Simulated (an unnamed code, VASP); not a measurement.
**AgCl in VASP and in the unnamed code**

```xyz
2
Lattice="3.3758 0.0000 0.0000 0.0000 3.3758 0.0000 0.0000 0.0000 3.3758" Properties=species:S:1:pos:R:3 pbc="T T T"
Ag    0.0000    0.0000    0.0000
Cl    1.6879    1.6879    1.6879
```

Change from the starting cell: volume scaled by 0.95, crystal datasets.

Alike in both runs: task electric field gradients; functional PBEsol; k mesh 9 × 9 × 9; occupations fermi-dirac, width 0.01 eV; no spin polarisation.

|  | VASP | unnamed code |
| --- | --- | --- |
| version | VASP 6.6.1 | unnamed code |
| potentials or method | VASP PAW PBE potentials, release 64 (Ag, Cl), cutoff 520 eV | all-electron PAW with datasets made for the crystal, scalar-relativistic |

```tsv
	VASP	unnamed code	unnamed code less VASP
gap on the k mesh at the Fermi level (eV)	0.46	0.46	+0.001
pressure (GPa)	-2.4	-2.3	+0.11
```

VASP's potentials were made for PBE, not for PBEsol. The unnamed code ran all-electron here, and VASP with PAW potentials.

Cost of the runs:

- unnamed code: 3.5 s of wall time on 1 thread of an Arm Neoverse V2, started by `dft run input.yaml --threads 1 --pin off --max-ram 3072MiB --backend cpu --events-out ev --progress --plain --runs-dir out`.

Each run was timed once on a shared host, so it is rough. A run may also have computed things that aren't shown. The unnamed code was a development build.
